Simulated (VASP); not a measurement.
# CaPd (P1) in VASP: a series of runs

The runs below take CaPd through single point, with LDA.

All numbers are computed with VASP 6.6.1; they aren't measurements. Logs are shortened: lines on timing, memory, paths and dates and some standing lists are left out, and cuts for length are marked.

### Step 1. The cell of the first run

The typed cell holds 2 atoms: a = 3.528 Å, b = 3.534 Å, c = 3.466 Å, α = 89.97°, β = 91.99°, γ = 92.39°.

### Step 2. Single point, LDA

INCAR reads:

```
PREC = Accurate
ENCUT = 520
EDIFF = 1E-7
ISMEAR = 0
SIGMA = 0.1
LREAL = F
LASPH = T
NELM = 60
ALGO = Normal
ISIF = 2
LWAVE = F
LCHARG = T
LELF = T
LVHAR = T
NBANDS = 17
```

KPOINTS reads:

```
Automatic mesh
0
Gamma
  6 6 6
```

POSCAR reads:

```
CaPd
1.0
    3.5266000000     -0.0736600000     -0.0607900000
   -0.0736600000      3.5329100000      0.0003500000
   -0.0607900000      0.0003500000      3.4657800000
Ca Pd
1 1
Direct
    0.0159602974      0.9842946558      0.0335196275
    0.5180900000      0.5085300000      0.4908600000
```

Potentials or basis: VASP PAW LDA potentials, release 64 (Ca_sv, Pd).

Started as:

```console
$ cat potpaw_LDA.64/Ca_sv/POTCAR potpaw_LDA.64/Pd/POTCAR > POTCAR
$ mpirun -np 1 vasp_std > vasp.out
```

OUTCAR:

```text
PREC = Accurate
   ENCUT = 520
   EDIFF = 1E-7
   ISMEAR = 0
   LREAL = F
   LASPH = T
   NELM = 60
   ISIF = 2

 ion  position               nearest neighbor table
   1  0.016  0.984  0.034-   2 2.89   2 2.92   2 2.94   2 3.00   2 3.08   2 3.16   2 3.17   2 3.18

   2  0.518  0.509  0.491-   1 2.89   1 2.92   1 2.94   1 3.00   1 3.08   1 3.16   1 3.17   1 3.18

  LATTYP: Found a triclinic cell.
 ALAT       =     3.5278929660
 B/A-ratio  =     1.0016397496
 C/A-ratio  =     0.9825448618
 COS(alpha) =     0.0005655504
 COS(beta)  =     0.0347616446
 COS(gamma) =     0.0417139859

  Lattice vectors:

 A1 = (   3.5266000000,  -0.0736600000,  -0.0607900000)
 A2 = (   0.0736600000,  -3.5329100000,  -0.0003500000)
 A3 = (   0.0607900000,  -0.0003500000,  -3.4657800000)

Analysis of symmetry for initial positions (statically):
=====================================================================
 Subroutine PRICEL returns:
 Original cell was already a primitive cell.

 Routine SETGRP: Setting up the symmetry group for a
 triclinic supercell.

 Subroutine GETGRP returns: Found  1 space group operations
 (whereof  1 operations were pure point group operations)
 out of a pool of  2 trial point group operations.

The static configuration has the point symmetry C_1 .

Analysis of symmetry for dynamics (positions and initial velocities):
=====================================================================
 Subroutine PRICEL returns:
 Original cell was already a primitive cell.

 Routine SETGRP: Setting up the symmetry group for a
 triclinic supercell.

 Subroutine GETGRP returns: Found  1 space group operations
 (whereof  1 operations were pure point group operations)
 out of a pool of  2 trial point group operations.

The dynamic configuration has the point symmetry C_1 .

 Subroutine INISYM returns: Found  1 space group operations
 (whereof  1 operations are pure point group operations),
 and found     1 'primitive' translations

----------------------------------------------------------------------------------------

                                     Primitive cell

  volume of cell :      43.1489

  direct lattice vectors                    reciprocal lattice vectors
     3.526600000 -0.073660000 -0.060790000     0.283768589  0.005915988  0.004976722
    -0.073660000  3.532910000  0.000350000     0.005915988  0.283176120  0.000075170
    -0.060790000  0.000350000  3.465780000     0.004976722  0.000075170  0.288622621

  length of vectors
     3.527892966  3.533677827  3.466313107     0.283873878  0.283237920  0.288665535

  position of ions in fractional coordinates (direct lattice)
     0.015960297  0.984294656  0.033519627
     0.518090000  0.508530000  0.490860000

  ion indices of the primitive-cell ions
   primitive index   ion index
                 1           1
                 2           2

----------------------------------------------------------------------------------------

 KPOINTS: Automatic mesh

Automatic generation of k-mesh.
 Grid dimensions read from file:
 generate k-points for:    6    6    6

 Generating k-lattice:

  Cartesian coordinates                     Fractional coordinates (reciprocal lattice)
     0.047294765  0.000985998  0.000829454     0.166666667 -0.000000000  0.000000000
     0.000985998  0.047196020  0.000012528    -0.000000000  0.166666667  0.000000000
     0.000829454  0.000012528  0.048103770     0.000000000  0.000000000  0.166666667

  Length of vectors
     0.047312313  0.047206320  0.048110922

  Shift w.r.t. Gamma in fractional coordinates (k-lattice)
     0.000000000  0.000000000  0.000000000

 Subroutine IBZKPT returns following result:
 ===========================================

 Found    112 irreducible k-points:

 Following reciprocal coordinates:
            Coordinates               Weight
  0.000000  0.000000  0.000000      1.000000
  0.166667  0.000000  0.000000      2.000000
  0.333333  0.000000  0.000000      2.000000
  0.500000 -0.000000  0.000000      1.000000
  0.000000  0.166667  0.000000      2.000000
  0.166667  0.166667  0.000000      2.000000
[... 16 lines left out ...]
  0.333333 -0.000000  0.166667      2.000000
  0.500000 -0.000000  0.166667      2.000000
 [... further k-points ...]
   k-points           NKPTS =    112   k-points in BZ     NKDIM =    112   number of bands    NBANDS=     17
   number of dos      NEDOS =    301   number of ions     NIONS =      2
   total plane-waves  NPLWV =  21952
   dimension x,y,z NGX =    28 NGY =   28 NGZ =   28
   dimension x,y,z NGXF=    56 NGYF=   56 NGZF=   56
   ions per type =               1   1
   NGX,Y,Z   is equivalent  to a cutoff of  13.19, 13.17, 13.43 a.u.
   NGXF,Y,Z  is equivalent  to a cutoff of  26.39, 26.35, 26.86 a.u.
 SYSTEM =  unknown system
   PREC   = accura    normal or accurate (medium, high low for compatibility)
   ISTART =      0    job   : 0-new  1-cont  2-samecut
   ICHARG =      2    charge: 1-file 2-atom 10-const
   ISPIN  =      1    spin polarized calculation?
   LNONCOLLINEAR =      F non collinear calculations
   LSORBIT =      F    spin-orbit coupling
   LASPH  =      T    aspherical Exc in radial PAW
   ENCUT  =  520.0 eV  38.22 Ry    6.18 a.u.   6.56  6.57  6.45*2*pi/ulx,y,z
   NELM   =     60;   NELMIN=  2; NELMDL= -5     # of ELM steps
   EDIFF  = 0.1E-06   stopping-criterion for ELM
   LREAL  =      F    real-space projection
   EDIFFG = 0.1E-05   stopping-criterion for IOM
   NSW    =      0    number of steps for IOM
   IBRION =     -1    ionic relax: 0-MD 1-quasi-New 2-CG
   NFREE  =      0    steps in history (QN), initial steepest desc. (CG)
   ISIF   =      2    stress and relaxation
   ISYM   =      2    0-nonsym 1-usesym 2-fastsym
   POTIM  = 0.5000    time-step for ionic-motion
   TEBEG  =    0.0;   TEEND  =   0.0 temperature during run
   PSTRESS=    0.0 pullay stress
   NELECT =      20.0000    total number of electrons
   NUPDOWN=      -1.0000    fix difference up-down
   EMIN   =  10.00;   EMAX   =-10.00  energy-range for DOS
   EFERMI =   0.00;   METHOD = LEGACY
   ISMEAR =     0;   SIGMA  =   0.10  broadening in eV -4-tet -1-fermi 0-gaus
   EFERMI_NEDOS =   21; number of points for ismear=-14 and -15
   IALGO  =     38    algorithm
   IMIX   =      4    mixing-type and parameters
     AMIX     =   0.40;   BMIX     =  1.00
     AMIX_MAG =   1.60;   BMIX_MAG =  1.00
  volume/ion in A,a.u.               =      21.57       145.59
  Fermi-wavevector in a.u.,A,eV,Ry     =   1.266957  2.394201 21.839788  1.605179
  Thomas-Fermi vector in A             =   2.400130
   LORBIT       =      0    0 simple, 1 ext, 2 COOP (PROOUT), +10 PAW based schemes
   GGA     = CA    functional components
   LHFCALC =     F    Hartree Fock is set to
   AEXX    =    0.0000 exact exchange contribution
   IVDW    =     0    specifies the selected vdW correction
   LEPSILON=     F    determine dielectric tensor
   LRPA    =     F    only Hartree local field effects (RPA)
 non-spin polarized calculation
 Gauss-broadening in eV      SIGMA  =   0.10
  energy-cutoff  :      520.00
  volume of cell :       43.15
 maximum number of plane-waves:      1180
 NGX is ok and might be reduce to    28
   NGX = 13   NGY = 13   NGZ = 13

 number of electron      19.9999999 magnetization

 Free energy of the ion-electron system (eV)
  ---------------------------------------------------
  ext. energy  EPLUGINS =         0.00000000
  ---------------------------------------------------
  free energy    TOTEN  =        -9.90484751 eV

  energy without entropy =       -9.89784118  energy(sigma->0) =       -9.90134435

 E-fermi :   4.9478     XC(G=0): -10.8355

 val. band max:        4.9456093635   @ k =  -0.1667   0.3333   0.5000
 cond. band min:       4.9509914820   @ k =   0.0000   0.3333   0.5000
 fundamental gap:      0.0053821185
 Fermi energy:         4.9478187701

 k-point     1 :       0.0000    0.0000    0.0000
  band No.  band energies     occupation
      1     -34.8385      2.00000
      2     -16.0788      2.00000
      3     -16.0720      2.00000
      4     -16.0614      2.00000
      5      -0.0670      2.00000
      6       1.8040      2.00000
[... 9 lines left out ...]
     16      12.4337      0.00000
     17      12.5169      0.00000

 k-point     2 :       0.1667    0.0000    0.0000
  band No.  band energies     occupation
      1     -34.8331      2.00000
      2     -16.1363      2.00000
      3     -16.0684      2.00000
      4     -16.0649      2.00000
      5       0.3486      2.00000
      6       1.9064      2.00000
[... 9 lines left out ...]
     16      11.4602      0.00000
     17      13.8655      0.00000

 k-point     3 :       0.3333    0.0000    0.0000
  band No.  band energies     occupation
      1     -34.8223      2.00000
      2     -16.2633      2.00000
      3     -16.0606      2.00000
      4     -16.0574      2.00000
      5       1.3733      2.00000
      6       2.1050      2.00000
[... 9 lines left out ...]
     16      11.1544      0.00000
     17      16.1041      0.00000

 k-point     4 :       0.5000   -0.0000    0.0000
  band No.  band energies     occupation
      1     -34.8169      2.00000
      2     -16.3257      2.00000
      3     -16.0567      2.00000
      4     -16.0534      2.00000
      5       1.9281      2.00000
      6       2.2192      2.00000
[... 9 lines left out ...]
     16      11.5295      0.00000
     17      17.4608      0.00000
[... 343 lines left out ...]
      1     -34.8266      2.00000
      2     -16.1464      2.00000
      3     -16.1243      2.00000
      4     -16.0615      2.00000
      5       0.7687      2.00000
      6       2.0494      2.00000
[... 9 lines left out ...]
     16      12.2614      0.00000
     17      13.0362      0.00000

 k-point    23 :       0.3333   -0.0000    0.1667
  band No.  band energies     occupation
      1     -34.8162      2.00000
      2     -16.2537      2.00000
      3     -16.1278      2.00000
      4     -16.0532      2.00000
      5       1.6239      2.00000
      6       2.2423      2.00000
[... 9 lines left out ...]
     16      11.4739      0.00000
     17      14.3714      0.00000

 k-point    24 :       0.5000   -0.0000    0.1667
  band No.  band energies     occupation
      1     -34.8111      2.00000
      2     -16.3126      2.00000
      3     -16.1211      2.00000
      4     -16.0483      2.00000
      5       2.0079      2.00000
      6       2.4147      2.00000
[... 9 lines left out ...]
     16      11.5303      0.00000
     17      15.7831      0.00000

 [... further k-points ...]
[... 5 lines left out ...]
  --------------------------------------------------------------------------------------
  -------------------------------------------------------------------------------------
  Total       -0.8818945     -0.9266680     -1.2559973      0.2794843     -0.0392051      0.1998022
  in kB      -32.7459777    -34.4084828    -46.6369415     10.3776454     -1.4557416      7.4189351
  external PRESSURE =     -37.9304673 kB  Pullay stress =       0.0000000 kB

 VOLUME and BASIS-vectors are now :
 -----------------------------------------------------------------------------
  energy-cutoff  :      520.00
  volume of cell :       43.15
      direct lattice vectors                 reciprocal lattice vectors
     3.526600000 -0.073660000 -0.060790000     0.283768589  0.005915988  0.004976722
    -0.073660000  3.532910000  0.000350000     0.005915988  0.283176120  0.000075170
    -0.060790000  0.000350000  3.465780000     0.004976722  0.000075170  0.288622621

 POSITION                                       TOTAL-FORCE (eV/Angst)
 -----------------------------------------------------------------------------------
     -0.01826      3.47626      0.11555         0.010527      0.196046     -0.308379
      1.75980      1.75860      1.66990        -0.010527     -0.196046      0.308379
 -----------------------------------------------------------------------------------
    total drift:                               -0.000115      0.000015      0.000170

  FREE ENERGIE OF THE ION-ELECTRON SYSTEM (eV)
  ---------------------------------------------------
  free  energy   TOTEN  =        -9.9048475089 eV

  energy  without entropy=       -9.8978411837  energy(sigma->0) =       -9.90134435
```

Run time: 61 s. Hardware: 1 thread of Intel Xeon Platinum 8259CL at 2.50GHz (Skylake/Cascade Lake), shared host; peak memory 0.2 GiB.

What came out:

```yaml
Free_energy: -9.9048 eV
Pressure: -3.8 GPa
Largest_force: 0.366 eV/Å
Band_gap_on_the_k_mesh: zero (bands 10 and 11 overlap by 0.80 eV)
```

Forces in eV/Å, atoms in the order of the input:
```
Ca   0.011  0.196 -0.308
Pd  -0.011 -0.196  0.308
```

Caveat: the cell stands under tension.

### Step 3. Single point, LDA

This run uses another cell than the first one, of 21.68 Å³/atom.

INCAR reads:

```
PREC = Accurate ; ENCUT = 520
EDIFF = 1E-7 ; ISMEAR = 0
SIGMA = 0.1 ; LREAL = False
LASPH = True ; NELM = 80
ALGO = Normal ; ISIF = 2
LWAVE = False ; LCHARG = False
NBANDS = 17
```

KPOINTS is that of step 2.

POSCAR reads:

```
CaPd
1.0
    3.5324678977     -0.0737825626     -0.0608911483
   -0.0737825626      3.5387883969      0.0003505824
   -0.0608911483      0.0003505824      3.4715466995
Ca Pd
1 1
Direct
    0.0114200000      0.9842000000      0.0334400000
    0.5180900000      0.5085300000      0.4908600000
```

Potentials or basis: VASP PAW LDA potentials, release 64 (Ca_sv, Pd).

Started as:

```console
$ cat potpaw_LDA.64/Ca_sv/POTCAR potpaw_LDA.64/Pd/POTCAR > POTCAR
$ mpirun -np 1 vasp_std > vasp.out
```

Wall time 52 s (1 thread of Intel Xeon Platinum 8259CL at 2.50GHz (Skylake/Cascade Lake), shared host); peak memory 0.21 GiB.

Results (log left out):

- Free energy: -9.8992 eV
- Pressure: -4.0 GPa
- Largest force: 0.361 eV/Å
- Band gap on the k mesh: zero (bands 10 and 11 overlap by 0.81 eV)

Forces on the atoms (eV/Å):
```
Ca   0.047  0.198 -0.299
Pd  -0.047 -0.198  0.299
```

Stress tensor (GPa, compression positive):
```
-3.56  1.05  0.68
 1.05 -3.72 -0.15
 0.68 -0.15 -4.87
```

Levels at points of the mesh, in eV from the Fermi level:
```csv
k point,band 7,band 8,band 9,band 10,band 11,band 12,band 13,band 14
"(0.00, 0.00, 0.00)",-3.11,-1.87,-1.81,-1.68,3.02,3.21,5.79,5.89
"(0.50, 0.00, 0.00)",-2.04,-2.01,-1.64,-1.43,-0.21,2.44,3.63,3.83
"(0.00, 0.50, 0.00)",-2.04,-2.00,-1.64,-1.44,-0.23,2.44,3.62,3.84
"(0.50, 0.50, 0.00)",-2.28,-2.20,-1.24,0.26,1.37,1.85,3.39,5.27
"(0.00, 0.00, 0.50)",-2.06,-2.03,-1.68,-1.35,-0.06,2.51,3.50,3.66
"(0.50, 0.00, 0.50)",-2.35,-2.30,-1.21,0.41,1.52,1.92,3.61,5.26
"(0.00, 0.50, 0.50)",-2.33,-2.32,-1.21,0.41,1.69,1.71,3.61,5.32
"(0.50, 0.50, 0.50)",-2.52,-1.21,-1.17,0.49,0.66,0.79,4.65,6.48
```

Caveat: the cell stands under tension.
